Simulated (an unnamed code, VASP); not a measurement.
One calculation of Ag, two programs

File INCAR:

```
PREC = Accurate
ENCUT = 400
EDIFF = 1E-6
ISMEAR = 1
SIGMA = 0.1
LREAL = F
LASPH = T
NELM = 120
ALGO = Normal
ISIF = 2
LWAVE = F
LCHARG = F
NBANDS = 96
GGA_COMPAT = F
```

The input KPOINTS:

```
regular mesh
0
Gamma
  3 3 3
```

File POSCAR:

```
Ag
1.0
   -4.1487451000      4.1487451000      4.1487451000
    4.1487451000     -4.1487451000      4.1487451000
    4.1487451000      4.1487451000     -4.1487451000
Ag
15
Direct
    0.0026430600      0.0051529300      0.0020019800
    0.0029487700      0.2531378400      0.7545327500
    0.0026177700      0.5006418900      0.4974507200
    0.0029135900      0.7483714200      0.2497799600
    0.2504490600      0.0006715000      0.7497628700
    0.2504334100      0.2529313200      0.4975344600
    0.2505185900      0.7484362800      0.0020418700
    0.4983157300     -0.0038453500      0.4975255200
    0.4980262100      0.2529316500      0.2497356600
    0.4983501700      0.5007869700      0.0022033900
    0.4979845700      0.7482489700      0.7450817800
    0.7504729600      0.0006897600      0.2498110600
    0.7549791000      0.2529012900      0.0020438500
    0.7503909300      0.5006429400      0.7497280700
    0.7459569700      0.7484916000      0.4975254500
```

Input for the unnamed code:

```yaml
crystal:
  lattice:
    - [-4.1487451, 4.1487451, 4.1487451]
    - [4.1487451, -4.1487451, 4.1487451]
    - [4.1487451, 4.1487451, -4.1487451]
  atoms:
    - { symbol: Ag, position: [0.00264306, 0.00515293, 0.00200198] }
    - { symbol: Ag, position: [0.00294877, 0.25313784, 0.75453275] }
    - { symbol: Ag, position: [0.00261777, 0.50064189, 0.49745072] }
    - { symbol: Ag, position: [0.00291359, 0.74837142, 0.24977996] }
    - { symbol: Ag, position: [0.25044906, 0.0006715, 0.74976287] }
    - { symbol: Ag, position: [0.25043341, 0.25293132, 0.49753446] }
    - { symbol: Ag, position: [0.25051859, 0.74843628, 0.00204187] }
    - { symbol: Ag, position: [0.49831573, -0.00384535, 0.49752552] }
    - { symbol: Ag, position: [0.49802621, 0.25293165, 0.24973566] }
    - { symbol: Ag, position: [0.49835017, 0.50078697, 0.00220339] }
    - { symbol: Ag, position: [0.49798457, 0.74824897, 0.74508178] }
    - { symbol: Ag, position: [0.75047296, 0.00068976, 0.24981106] }
    - { symbol: Ag, position: [0.7549791, 0.25290129, 0.00204385] }
    - { symbol: Ag, position: [0.75039093, 0.50064294, 0.74972807] }
    - { symbol: Ag, position: [0.74595697, 0.7484916, 0.49752545] }
basis:
  ecutwfc: 420
  xc_grid: 2
hamiltonian:
  xc: lda
  pseudopotentials: { kind: paw, paw: { folder: soft_1 } }
kpoints:
  mp_grid: { grid: [3, 3, 3] }
scf:
  occupations: { method: methfessel_paxton, width: 0.1 }
  max_iter: 160
output:
  forces: true
  eigenvalues: true
checkpoint:
  write: "../q0.start.lda.run"
  compress: false
  write_wavefunctions: false
  write_every: 100000
```

Alike in both runs: task single point; functional LDA; k mesh 3 × 3 × 3; occupations methfessel-paxton of order 1, width 0.1 eV; no spin polarisation.

|  | VASP | unnamed code |
| --- | --- | --- |
| version | VASP 6.6.1 | unnamed code |
| potentials or method | VASP PAW LDA potentials, release 64 (Ag) | plane-wave PAW DFT |
| plane-wave cutoff (eV) | 400 | 420 |
| valence electrons in the cell | 165 | 285 |

|  | VASP | unnamed code | unnamed code less VASP |
| --- | --- | --- | --- |
| rms of the force components (eV/Å) | 0.056 | 0.056 | +0.0001 |

The unnamed code warns that its potentials were made for another functional, while VASP's fit it. LDA's correlation is that of Perdew and Zunger in VASP and of Perdew and Wang (1992) in the unnamed code. Atom by atom the forces differ by 0.000 eV/Å (rms over components). VASP's potentials hold 165 valence electrons a cell and the unnamed code's 285, so a difference there can come from the potentials and not from the codes.

Run times:

|  | unnamed code | VASP |
| --- | --- | --- |
| wall time | 3 s | not given |
| run on | 2 threads | 1 core |
| processor | AMD EPYC 7R13 (Zen 3) | virtual AMD Turin |
| GPUs | 1 NVIDIA H100 GPU | none |
| launch command | not recorded | `mpirun -np 1 vasp_std > vasp.out` |

Each run was timed once on a host shared with other jobs, which can slow it. A run may also have computed things that aren't shown. The unnamed code was a development build. These times show the scale of the cost.
